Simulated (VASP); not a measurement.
# CuSn3 (Pm-3m) in VASP: a series of runs

The runs below take CuSn3 through single point, relaxation of cell and atoms, with PBE.

Everything below comes from runs of VASP 6.6.1. Logs are shortened: lines on timing, memory, paths and dates and some standing lists are left out, and cuts for length are marked.

### Step 1. The cell of the first run

It takes space group Pm-3m (No. 221, cubic). Conventional cell: a = 4.550 Å, b = 4.550 Å, c = 4.550 Å, α = 90.00°, β = 90.00°, γ = 90.00°. Cu (site symmetry m-3m) has 12 Sn at 3.22 Å within 4.2 Å. Within 4.2 Å of Sn (site symmetry 4/mmm) lie 4 Cu at 3.22 Å and 8 Sn at 3.22 Å.

The cell was generated, and may not be a known phase.

### Step 2. Single point, PBE

INCAR reads:

```
PREC = Accurate
ENCUT = 600
EDIFF = 1E-6
ISMEAR = 0
SIGMA = 0.2
LREAL = F
LASPH = T
NELM = 120
ALGO = Normal
ISIF = 2
LWAVE = F
LCHARG = F
GGA = PE
NBANDS = 34
GGA_COMPAT = F
```

KPOINTS reads:

```
Automatic mesh
0
Gamma
  4 4 4
```

POSCAR reads:

```
CuSn3
1.0
    4.5501725700      0.0000000000      0.0000000000
    0.0000000000      4.5501725700      0.0000000000
    0.0000000000      0.0000000000      4.5501725700
Cu Sn
1 3
Direct
    0.0000000000      0.0000000000      0.0000000000
    0.0000000000      0.5000000000      0.5000000000
    0.5000000000      0.5000000000      0.0000000000
    0.5000000000      0.0000000000      0.5000000000
```

Potentials or basis: VASP PAW PBE potentials, release 64 (Cu, Sn_d).

Launch:

```bash
$ cat potpaw_PBE.64/Cu/POTCAR potpaw_PBE.64/Sn_d/POTCAR > POTCAR
$ mpirun -np 1 vasp_std > vasp.out
```

OUTCAR:

```text
PREC = Accurate
   ENCUT = 600
   EDIFF = 1E-6
   ISMEAR = 0
   LREAL = F
   LASPH = T
   NELM = 120
   ISIF = 2
   GGA = PE

 ion  position               nearest neighbor table
   1  0.000  0.000  0.000-   2 3.22   3 3.22   4 3.22   2 3.22   4 3.22   2 3.22   3 3.22   2 3.22
                             3 3.22   4 3.22   4 3.22   3 3.22
   2  0.000  0.500  0.500-   1 3.22   3 3.22   4 3.22   1 3.22   3 3.22   1 3.22   4 3.22   1 3.22
                             3 3.22   4 3.22   3 3.22   4 3.22
   3  0.500  0.500  0.000-   1 3.22   2 3.22   4 3.22   2 3.22   4 3.22   1 3.22   4 3.22   4 3.22
                             1 3.22   2 3.22   2 3.22   1 3.22
   4  0.500  0.000  0.500-   1 3.22   2 3.22   3 3.22   1 3.22   3 3.22   2 3.22   3 3.22   3 3.22
                             1 3.22   2 3.22   1 3.22   2 3.22

  LATTYP: Found a simple cubic cell.
 ALAT       =     4.5501725700

  Lattice vectors:

 A1 = (   4.5501725700,   0.0000000000,   0.0000000000)
 A2 = (   0.0000000000,   4.5501725700,   0.0000000000)
 A3 = (   0.0000000000,   0.0000000000,   4.5501725700)

Analysis of symmetry for initial positions (statically):
=====================================================================
 Subroutine PRICEL returns:
 Original cell was already a primitive cell.

 Routine SETGRP: Setting up the symmetry group for a
 simple cubic supercell.

 Subroutine GETGRP returns: Found 48 space group operations
 (whereof 48 operations were pure point group operations)
 out of a pool of 48 trial point group operations.

The static configuration has the point symmetry O_h .

Analysis of symmetry for dynamics (positions and initial velocities):
=====================================================================
 Subroutine PRICEL returns:
 Original cell was already a primitive cell.

 Routine SETGRP: Setting up the symmetry group for a
 simple cubic supercell.

 Subroutine GETGRP returns: Found 48 space group operations
 (whereof 48 operations were pure point group operations)
 out of a pool of 48 trial point group operations.

The dynamic configuration has the point symmetry O_h .

 Subroutine INISYM returns: Found 48 space group operations
 (whereof 48 operations are pure point group operations),
 and found     1 'primitive' translations

----------------------------------------------------------------------------------------

                                     Primitive cell

  volume of cell :      94.2071

  direct lattice vectors                    reciprocal lattice vectors
     4.550172570  0.000000000  0.000000000     0.219771884  0.000000000  0.000000000
     0.000000000  4.550172570  0.000000000     0.000000000  0.219771884  0.000000000
     0.000000000  0.000000000  4.550172570     0.000000000  0.000000000  0.219771884

  length of vectors
     4.550172570  4.550172570  4.550172570     0.219771884  0.219771884  0.219771884

  position of ions in fractional coordinates (direct lattice)
     0.000000000  0.000000000  0.000000000
     0.000000000  0.500000000  0.500000000
     0.500000000  0.500000000  0.000000000
     0.500000000  0.000000000  0.500000000

  ion indices of the primitive-cell ions
   primitive index   ion index
                 1           1
                 2           2
                 3           3
                 4           4

----------------------------------------------------------------------------------------

 KPOINTS: Automatic mesh

Automatic generation of k-mesh.
 Grid dimensions read from file:
 generate k-points for:    4    4    4

 Generating k-lattice:

  Cartesian coordinates                     Fractional coordinates (reciprocal lattice)
     0.054942971  0.000000000  0.000000000     0.250000000  0.000000000  0.000000000
     0.000000000  0.054942971  0.000000000     0.000000000  0.250000000  0.000000000
     0.000000000  0.000000000  0.054942971     0.000000000  0.000000000  0.250000000

  Length of vectors
     0.054942971  0.054942971  0.054942971

  Shift w.r.t. Gamma in fractional coordinates (k-lattice)
     0.000000000  0.000000000  0.000000000

 Subroutine IBZKPT returns following result:
 ===========================================

 Found     10 irreducible k-points:

 Following reciprocal coordinates:
            Coordinates               Weight
  0.000000  0.000000  0.000000      1.000000
  0.250000  0.000000  0.000000      6.000000
  0.500000  0.000000  0.000000      3.000000
  0.250000  0.250000  0.000000     12.000000
  0.500000  0.250000  0.000000     12.000000
  0.500000  0.500000  0.000000      3.000000
  0.250000  0.250000  0.250000      8.000000
  0.500000  0.250000  0.250000     12.000000
  0.500000  0.500000  0.250000      6.000000
  0.500000  0.500000  0.500000      1.000000
   k-points           NKPTS =     10   k-points in BZ     NKDIM =     10   number of bands    NBANDS=     34
   number of dos      NEDOS =    301   number of ions     NIONS =      4
   total plane-waves  NPLWV =  46656
   dimension x,y,z NGX =    36 NGY =   36 NGZ =   36
   dimension x,y,z NGXF=    72 NGYF=   72 NGZF=   72
   ions per type =               1   3
   NGX,Y,Z   is equivalent  to a cutoff of  13.15, 13.15, 13.15 a.u.
   NGXF,Y,Z  is equivalent  to a cutoff of  26.31, 26.31, 26.31 a.u.
 SYSTEM =  unknown system
   PREC   = accura    normal or accurate (medium, high low for compatibility)
   ISTART =      0    job   : 0-new  1-cont  2-samecut
   ICHARG =      2    charge: 1-file 2-atom 10-const
   ISPIN  =      1    spin polarized calculation?
   LNONCOLLINEAR =      F non collinear calculations
   LSORBIT =      F    spin-orbit coupling
   LASPH  =      T    aspherical Exc in radial PAW
   ENCUT  =  600.0 eV  44.10 Ry    6.64 a.u.   9.09  9.09  9.09*2*pi/ulx,y,z
   NELM   =    120;   NELMIN=  2; NELMDL= -5     # of ELM steps
   EDIFF  = 0.1E-05   stopping-criterion for ELM
   LREAL  =      F    real-space projection
[... 7 lines left out ...]
   TEBEG  =    0.0;   TEEND  =   0.0 temperature during run
   PSTRESS=    0.0 pullay stress
   NELECT =      53.0000    total number of electrons
   NUPDOWN=      -1.0000    fix difference up-down
   EMIN   =  10.00;   EMAX   =-10.00  energy-range for DOS
   EFERMI =   0.00;   METHOD = LEGACY
   ISMEAR =     0;   SIGMA  =   0.20  broadening in eV -4-tet -1-fermi 0-gaus
   EFERMI_NEDOS =   21; number of points for ismear=-14 and -15
   IALGO  =     38    algorithm
   IMIX   =      4    mixing-type and parameters
     AMIX     =   0.40;   BMIX     =  1.00
     AMIX_MAG =   1.60;   BMIX_MAG =  1.00
  volume/ion in A,a.u.               =      23.55       158.94
  Fermi-wavevector in a.u.,A,eV,Ry     =   1.351467  2.553903 24.850555  1.826464
  Thomas-Fermi vector in A             =   2.478887
   LORBIT       =      0    0 simple, 1 ext, 2 COOP (PROOUT), +10 PAW based schemes
   GGA     = PE    functional components
   LHFCALC =     F    Hartree Fock is set to
   AEXX    =    0.0000 exact exchange contribution
   IVDW    =     0    specifies the selected vdW correction
   LEPSILON=     F    determine dielectric tensor
   LRPA    =     F    only Hartree local field effects (RPA)
 non-spin polarized calculation
 Gauss-broadening in eV      SIGMA  =   0.20
  energy-cutoff  :      600.00
  volume of cell :       94.21
 maximum number of plane-waves:      3178
   NGX = 19   NGY = 19   NGZ = 19

 number of electron      53.0000035 magnetization

 Free energy of the ion-electron system (eV)
  ---------------------------------------------------
  ext. energy  EPLUGINS =         0.00000000
  ---------------------------------------------------
  free energy    TOTEN  =       -14.45136857 eV

  energy without entropy =      -14.41704425  energy(sigma->0) =      -14.43420641

 E-fermi :   7.8839     XC(G=0): -10.6386

 val. band max:        7.8392482052   @ k =   0.5000   0.5000   0.2500
 cond. band min:       8.2234796313   @ k =   0.5000   0.2500   0.0000
 fundamental gap:      0.3842314261
 Fermi energy:         7.8838661387

 k-point     1 :       0.0000    0.0000    0.0000
  band No.  band energies     occupation
      1     -13.7071      2.00000
      2     -13.7071      2.00000
      3     -13.7071      2.00000
      4     -13.6677      2.00000
      5     -13.6074      2.00000
      6     -13.6074      2.00000
[... 26 lines left out ...]
     33      12.2520      0.00000
     34      15.2461      0.00000

 k-point     2 :       0.2500    0.0000    0.0000
  band No.  band energies     occupation
      1     -13.7007      2.00000
      2     -13.6607      2.00000
      3     -13.6607      2.00000
      4     -13.6380      2.00000
      5     -13.6035      2.00000
      6     -13.5813      2.00000
[... 26 lines left out ...]
     33      12.1821      0.00000
     34      15.5278      0.00000

 k-point     3 :       0.5000    0.0000    0.0000
  band No.  band energies     occupation
      1     -13.6939      2.00000
      2     -13.6056      2.00000
      3     -13.5858      2.00000
      4     -13.5649      2.00000
      5     -13.5649      2.00000
      6     -13.5407      2.00000
[... 26 lines left out ...]
     33      13.8965      0.00000
     34      14.1336      0.00000

 k-point     4 :       0.2500    0.2500    0.0000
  band No.  band energies     occupation
      1     -13.6664      2.00000
      2     -13.6528      2.00000
      3     -13.6434      2.00000
      4     -13.6045      2.00000
      5     -13.5920      2.00000
      6     -13.5570      2.00000
[... 26 lines left out ...]
     33      12.7219      0.00000
     34      14.1302      0.00000

 k-point     5 :       0.5000    0.2500    0.0000
  band No.  band energies     occupation
      1     -13.6517      2.00000
      2     -13.6135      2.00000
      3     -13.6018      2.00000
      4     -13.5665      2.00000
      5     -13.5646      2.00000
      6     -13.5327      2.00000
[... 103 lines left out ...]
 k-point     8 :       0.5000    0.2500    0.2500
  band No.  band energies     occupation
      1     -13.6430      2.00000
      2     -13.6144      2.00000
      3     -13.6021      2.00000
      4     -13.5979      2.00000
      5     -13.5829      2.00000
      6     -13.5729      2.00000
[... 26 lines left out ...]
     33      13.8748      0.00000
     34      15.3043      0.00000

 k-point     9 :       0.5000    0.5000    0.2500
  band No.  band energies     occupation
      1     -13.6226      2.00000
      2     -13.6226      2.00000
      3     -13.6051      2.00000
      4     -13.5984      2.00000
      5     -13.5921      2.00000
      6     -13.5921      2.00000
[... 26 lines left out ...]
     33      14.9772      0.00000
     34      15.2612      0.00000

 k-point    10 :       0.5000    0.5000    0.5000
  band No.  band energies     occupation
      1     -13.6231      2.00000
      2     -13.6231      2.00000
      3     -13.6231      2.00000
      4     -13.6201      2.00000
      5     -13.6201      2.00000
      6     -13.6201      2.00000
[... 26 lines left out ...]
     33      15.3782      0.00000
     34      17.7515      0.00000

------------------------ aborting loop because EDIFF is reached ----------------------------------------

  FORCE on cell =-STRESS in cart. coord.  units (eV):
  Direction    XX          YY          ZZ          XY          YZ          ZX
  --------------------------------------------------------------------------------------
  -------------------------------------------------------------------------------------
  Total        0.2054427      0.2054427      0.2054427     -0.0000000      0.0000000      0.0000000
  in kB        3.4939588      3.4939588      3.4939588     -0.0000000      0.0000000      0.0000000
  external PRESSURE =       3.4939588 kB  Pullay stress =       0.0000000 kB

 VOLUME and BASIS-vectors are now :
 -----------------------------------------------------------------------------
  energy-cutoff  :      600.00
  volume of cell :       94.21
      direct lattice vectors                 reciprocal lattice vectors
     4.550172570  0.000000000  0.000000000     0.219771884  0.000000000  0.000000000
     0.000000000  4.550172570  0.000000000     0.000000000  0.219771884  0.000000000
     0.000000000  0.000000000  4.550172570     0.000000000  0.000000000  0.219771884

 POSITION                                       TOTAL-FORCE (eV/Angst)
 -----------------------------------------------------------------------------------
      0.00000      0.00000      0.00000         0.000000      0.000000      0.000000
      0.00000      2.27509      2.27509         0.000000      0.000000      0.000000
      2.27509      2.27509      0.00000         0.000000      0.000000      0.000000
      2.27509      0.00000      2.27509         0.000000      0.000000      0.000000
 -----------------------------------------------------------------------------------
    total drift:                                0.000000      0.000000      0.000000

  FREE ENERGIE OF THE ION-ELECTRON SYSTEM (eV)
  ---------------------------------------------------
  free  energy   TOTEN  =       -14.4513685719 eV

  energy  without entropy=      -14.4170442532  energy(sigma->0) =      -14.43420641
```

It took 32 s on 1 thread of Intel Xeon (Emerald Rapids), shared host; peak memory 0.21 GiB.

Results:

```yaml
Free_energy: -14.4514 eV
Pressure: 0.3 GPa
Band_gap_on_the_k_mesh: zero (an odd number of electrons rules out a gap without spin polarisation)
```

Caveat: spin-orbit coupling is left out, which moves the levels of the heavy elements.

### Step 3. Single point, PBE

This run uses another cell than the first one, of 33.38 Å³/atom.

INCAR reads:

```
SYSTEM = CuSn3
  ALGO = Normal
  EDIFF = 1E-6
  ENCUT = 600
  GGA = PE
  GGA_COMPAT = .False.
  ISIF = 2
  ISMEAR = 0
  LASPH = .True.
  LCHARG = .False.
  LREAL = .False.
  LWAVE = .False.
  NBANDS = 34
  NELM = 120
  PREC = Accurate
  SIGMA = 0.2
```

KPOINTS reads:

```
k-points
0
Gamma
  4 4 4
  0 0 0
```

POSCAR reads:

```
CuSn3
1.0
    5.1112404514      0.0000000000      0.0000000000
    0.0000000000      5.1112404514      0.0000000000
    0.0000000000      0.0000000000      5.1112404514
Cu Sn
1 3
Direct
    0.0000000000      0.0000000000      0.0000000000
    0.5000000000      0.0000000000      0.0000000000
    0.0000000000      0.5000000000      0.0000000000
    0.0000000000      0.0000000000      0.5000000000
```

Potentials or basis: VASP PAW PBE potentials, release 64 (Cu, Sn_d).

Launch:

```bash
$ cat potpaw_PBE.64/Cu/POTCAR potpaw_PBE.64/Sn_d/POTCAR > POTCAR
$ mpirun -np 1 vasp_std > vasp.out
```

Run time: 76 s. Hardware: 1 thread of Intel Xeon 8481C, shared host; peak memory 0.27 GiB.

It converged, with:

- Free energy: -13.7044 eV
- Pressure: -0.1 GPa
- Band gap on the k mesh: zero (an odd number of electrons rules out a gap without spin polarisation)

Levels at points of the mesh, in eV from the Fermi level:
```
           k point  band 22  band 23  band 24  band 25  band 26  band 27  band 28  band 29  band 30  band 31
(0.00, 0.00, 0.00)    -3.05    -3.05    -3.05    -2.76    -2.76     0.85     1.90     1.90     1.90     2.96
(0.50, 0.00, 0.00)    -3.89    -2.68    -2.41    -2.41    -0.27     0.30     0.55     0.55     0.55     2.71
(0.50, 0.50, 0.00)    -4.03    -4.03    -1.96    -1.59    -1.41     0.66     0.66     0.77     0.77     4.61
(0.50, 0.50, 0.50)    -4.34    -4.34    -4.34    -1.74    -1.74    -1.74     2.56     4.81     4.81     4.82
```

Caveat: spin-orbit coupling is left out, which moves the levels of the heavy elements.

(Part 1 of 2 ends here.)

The gap in the log of VASP goes by the Fermi energy; the results here count the filled bands.